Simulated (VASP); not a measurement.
Input of a VASP 6.6.1 run:

Contents of POSCAR:

```
SnSe2
1.0
    3.7599180831      0.0000000000      0.0000000000
   -1.8799590415      3.2561845761      0.0000000000
    0.0000000000      0.0000000000     30.5319178408
Sn Se
1 2
Direct
    0.3333333333      0.6666666667      0.2947734907
    0.6666666667      0.3333333333      0.3505999524
    0.6666666667      0.3333333333      0.2389470291
```

INCAR.step1

```
SYSTEM = SnSe2
  ALGO = Normal
  DIPOL = 0.5 0.5 0.295
  EDIFF = 1E-4
  ENCUT = 520
  GGA = PE
  IDIPOL = 3
  ISMEAR = -1
  LASPH = .True.
  LCHARG = .False.
  LDIPOL = .True.
  LREAL = .False.
  LWAVE = .True.
  NBANDS = 20
  NELM = 80
  PREC = Accurate
  SIGMA = 0.02
```

INCAR.step2

```
SYSTEM = SnSe2
  ALGO = Normal
  DIPOL = 0.5 0.5 0.295
  EDIFF = 1E-7
  ENCUT = 520
  IDIPOL = 3
  ISIF = 2
  ISMEAR = -1
  ISTART = 1
  LASPH = .True.
  LCHARG = .False.
  LDIPOL = .True.
  LMIXTAU = .True.
  LREAL = .False.
  LWAVE = .False.
  METAGGA = R2SCAN
  NBANDS = 20
  NELM = 80
  PREC = Accurate
  SIGMA = 0.02
```

File KPOINTS:

```
k-points
0
Gamma
  12 12 1
  0 0 0
```

Potentials or basis: VASP PAW PBE potentials, release 64 (Sn_d, Se).

Command:

```bash
$ cat potpaw_PBE.64/Sn_d/POTCAR potpaw_PBE.64/Se/POTCAR > POTCAR
$ cp INCAR.step1 INCAR
$ mpirun -np 1 vasp_std > vasp.out
$ cp INCAR.step2 INCAR
$ mpirun -np 1 vasp_std > vasp.out
```

(1) Predict the band gap on the k mesh.

(2) Estimate the largest force.

Answers

(1) 0.30 eV (least direct gap 0.81 eV).

(2) 0.013 eV/Å.

Caveat: semilocal functionals underestimate gaps, and a narrow one can read as zero; the PAW data sets were made with another functional, which shifts forces and pressure a little; spin-orbit coupling is left out, which moves the levels of the heavy elements.

Run time: the r2SCAN single point behind this (3 atoms in its input) needed 17 min of wall time on one MPI rank of AMD EPYC 7R13. The host was shared with other jobs, which can slow a run.
